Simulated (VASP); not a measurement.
# Si3N4: electric field gradients with PBE

Crystal: Si3N4.

```
CELL_PARAMETERS angstrom
7.78530 0.00000 0.00000
-3.89265 6.74227 0.00000
0.00000 0.00000 5.64310
ATOMIC_POSITIONS crystal
Si 0.08060 0.50050 0.67750
Si 0.49950 0.58010 0.67750
Si 0.41990 0.91940 0.67750
Si 0.50050 0.08060 0.17750
Si 0.58010 0.49950 0.17750
Si 0.91940 0.41990 0.17750
Si 0.23860 0.15470 0.46420
Si 0.84530 0.08390 0.46420
Si 0.91610 0.76140 0.46420
Si 0.15470 0.23860 0.96420
Si 0.08390 0.84530 0.96420
Si 0.76140 0.91610 0.96420
N 0.00000 0.00000 0.50000
N 0.00000 0.00000 0.00000
N 0.33333 0.66667 0.63310
N 0.66667 0.33333 0.13310
N 0.65310 0.61100 0.45700
N 0.38900 0.04210 0.45700
N 0.95790 0.34690 0.45700
N 0.61100 0.65310 0.95700
N 0.04210 0.38900 0.95700
N 0.34690 0.95790 0.95700
N 0.31840 0.30880 0.72750
N 0.69120 0.00960 0.72750
N 0.99040 0.68160 0.72750
N 0.30880 0.31840 0.22750
N 0.00960 0.69120 0.22750
N 0.68160 0.99040 0.22750
```

```
Program                : VASP 6.6.1
Task                   : electric field gradients
Functional             : PBE
Potentials or basis    : VASP PAW PBE potentials, release 64 (Si, N)
Cutoff                 : 520 eV
k mesh                 : 4 × 4 × 5
Occupations            : fermi-dirac, width 0.02 eV
Spin                   : no spin polarisation
Dipole correction      : no
Further INCAR settings : LREAL = Auto; ALGO = Normal; EDIFF = 1e-08; NBANDS = 84
```

| Property | Result |
| --- | --- |
| Pressure | 3.1 GPa |
| Largest force | 5.595 eV/Å |
| Band gap on the k mesh | 4.16 eV |
| Largest electric field gradient by atom | Si +50.5, -31.4 (each value once); N -32.4, -45.4, -41.8 (each value once) V/Å² |

Forces on the atoms (eV/Å):
```
Si  -0.922  3.084  1.639
Si  -2.210 -2.341  1.639
Si   3.132 -0.743  1.639
Si   3.132  0.743  1.639
Si  -0.922 -3.084  1.639
Si  -2.210  2.341  1.639
Si   3.536  4.141  1.286
Si  -5.354  0.992  1.286
Si   1.818 -5.133  1.286
Si   1.818  5.133  1.286
Si   3.536 -4.141  1.286
Si  -5.354 -0.992  1.286
N    0.000  0.000 -0.432
N    0.000  0.000 -0.432
N    0.000  0.000 -0.016
N    0.000  0.000 -0.016
N    1.640  1.147 -1.530
N   -1.813  0.847 -1.530
N    0.173 -1.994 -1.530
N    0.173  1.994 -1.530
N    1.640 -1.147 -1.530
N   -1.813 -0.847 -1.530
N   -0.716  0.403 -1.245
N    0.009 -0.822 -1.245
N    0.708  0.419 -1.245
N    0.708 -0.419 -1.245
N   -0.716 -0.403 -1.245
N    0.009  0.822 -1.245
```

Stress tensor (GPa, compression positive):
```
2.95 0.00 0.00
0.00 2.95 0.00
0.00 0.00 3.32
```

Levels at points of the mesh, in eV from the valence-band top:
| k point | band 62 | band 63 | band 64 | band 65 | band 66 | band 67 |
| --- | --- | --- | --- | --- | --- | --- |
| (0.00, 0.00, 0.00) | -0.27 | -0.27 | 0.00 | 4.16 | 4.16 | 4.62 |
| (0.50, 0.00, 0.00) | -0.20 | -0.17 | -0.08 | 4.44 | 5.02 | 5.40 |

Electric field gradients, principal values (V/Å²):
| atom | least | middle | greatest (by size) |
| --- | --- | --- | --- |
| 1 Si | -5.071 | -45.460 | 50.531 |
| 2 Si | -5.071 | -45.460 | 50.531 |
| 3 Si | -5.071 | -45.460 | 50.531 |
| 4 Si | -5.071 | -45.460 | 50.531 |
| 5 Si | -5.071 | -45.460 | 50.531 |
| 6 Si | -5.071 | -45.460 | 50.531 |
| 7 Si | 6.862 | 24.567 | -31.429 |
| 8 Si | 6.862 | 24.567 | -31.429 |
| 9 Si | 6.862 | 24.567 | -31.429 |
| 10 Si | 6.862 | 24.567 | -31.429 |
| 11 Si | 6.862 | 24.567 | -31.429 |
| 12 Si | 6.862 | 24.567 | -31.429 |
| 13 N | 16.177 | 16.178 | -32.355 |
| 14 N | 16.177 | 16.178 | -32.355 |
| 15 N | 22.715 | 22.717 | -45.432 |
| 16 N | 22.715 | 22.717 | -45.432 |
| 17 N | 21.452 | 23.981 | -45.433 |
| 18 N | 21.453 | 23.981 | -45.434 |
| 19 N | 21.452 | 23.981 | -45.433 |
| 20 N | 21.452 | 23.981 | -45.433 |
| 21 N | 21.453 | 23.981 | -45.434 |
| 22 N | 21.452 | 23.981 | -45.433 |
| 23 N | 13.929 | 27.848 | -41.777 |
| 24 N | 13.928 | 27.849 | -41.777 |
| 25 N | 13.929 | 27.849 | -41.778 |
| 26 N | 13.929 | 27.848 | -41.777 |
| 27 N | 13.928 | 27.849 | -41.777 |
| 28 N | 13.929 | 27.849 | -41.778 |

It took 5.2 min on 1 thread of Intel(R) Xeon(R) 6975P-C (Granite Rapids), on a shared host, peak memory 0.48 GiB.

Caveat: the cell stands under pressure; without QUAD_EFG the Cq values of the log hold for a quadrupole moment of 1 mb, not for the nuclei; an odd mesh through Γ misses points on the zone boundary, where band edges can lie; forces of over 1 eV/Å act on the atoms, so gaps and moduli don't describe the material at rest.
